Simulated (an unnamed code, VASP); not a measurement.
Sc2GeTe2 in VASP and in the unnamed code

The input INCAR:

```
PREC = Accurate
ENCUT = 600
EDIFF = 1E-6
ISMEAR = 0
SIGMA = 0.1
LREAL = False
LASPH = True
NELM = 100
ALGO = Normal
ISIF = 3
LWAVE = False
LCHARG = False
GGA = PE
IBRION = 2
NSW = 100
EDIFFG = -0.01
```

KPOINTS

```
Automatic mesh
0
Gamma
  8 8 6
```

The input POSCAR:

```
Sc2GeTe2
1.0
    5.0510343445      0.0000000000      0.0000000000
    0.0000000000      5.0510343445      0.0000000000
    0.0000000000      0.0000000000      8.2918034016
Sc Ge Te
2 1 2
Direct
    0.0000000000      0.0000000000      0.1872461716
    0.0000000000      0.0000000000      0.8127538284
    0.0000000000      0.0000000000      0.5000000000
    0.0000000000      0.5000000000      0.0000000000
    0.5000000000      0.0000000000      0.0000000000
```

Input for the unnamed code:

```yaml
crystal:
  lattice:
    - [5.0510343445, 0.0, 0.0]
    - [0.0, 5.0510343445, 0.0]
    - [0.0, 0.0, 8.2918034016]
  atoms:
    - { symbol: Sc, position: [0.0, 0.0, 0.1872461716] }
    - { symbol: Sc, position: [0.0, 0.0, 0.8127538284] }
    - { symbol: Ge, position: [0.0, 0.0, 0.5] }
    - { symbol: Te, position: [0.0, 0.5, 0.0] }
    - { symbol: Te, position: [0.5, 0.0, 0.0] }
basis:
  ecutwfc: 420
kpoints:
  mp_grid: { grid: [8, 8, 6] }
hamiltonian:
  xc: pbe
scf:
  occupations: { method: gaussian, width: 0.1 }
output:
  forces: true
  stress: true
  eigenvalues: true
  write_density: true
  write_potential: true
  elf: true
  volumetric_format: npy
relax:
  adjacent_minimum: "off"
  f_tol: 0.01
  max_steps: 80
  cell: { stress_tol: 0.05 }
```

Alike in both runs: task relaxation of cell and atoms; functional PBE; k mesh 8 × 8 × 6; occupations gaussian, width 0.1 eV; no spin polarisation.

|  | VASP | unnamed code |
| --- | --- | --- |
| version | VASP 6.6.1 | unnamed code |
| potentials or method | VASP PAW PBE potentials, release 64 (Sc_sv, Ge_d, Te) | scalar-relativistic, plane waves, PAW |
| plane-wave cutoff (eV) | 600 | 420 |
| valence electrons in the cell | 48 | 68 |

```csv
,VASP,unnamed code,unnamed code less VASP
"gap on the k mesh at the Fermi level, each at its own relaxed structure (eV)",none,none,-
relaxed volume (Å³/atom),42.23,42.22,-0.002
relaxed length of the cell vector where the two differ most in proportion (Å),8.317,8.305,-0.0116
```

A gap of «none» marks a metal or a gap that the smearing closes. VASP's potentials hold 48 valence electrons a cell and the unnamed code's 68, so a difference there can come from the potentials and not from the codes.

Spin-orbit coupling is off throughout.

Cost of the runs:

|  | VASP | unnamed code |
| --- | --- | --- |
| wall time | not given | 6.6 min |
| run on | 1 core | 1 thread |
| processor | Intel Xeon 8259CL | Intel Xeon at 2.5 GHz (Skylake/Cascade Lake) |
| launch command | `mpirun -np 1 vasp_std > vasp.out` | `dft run input.yaml --threads 1 --pin off --max-ram 2560MiB --backend cpu --events-out ev --progress --plain --runs-dir out` |

Each run was timed once on a host shared with other jobs, which can slow it. The unnamed code's time covers its whole relaxation, of 4 steps. The unnamed code was a development build. These times show the scale of the cost.
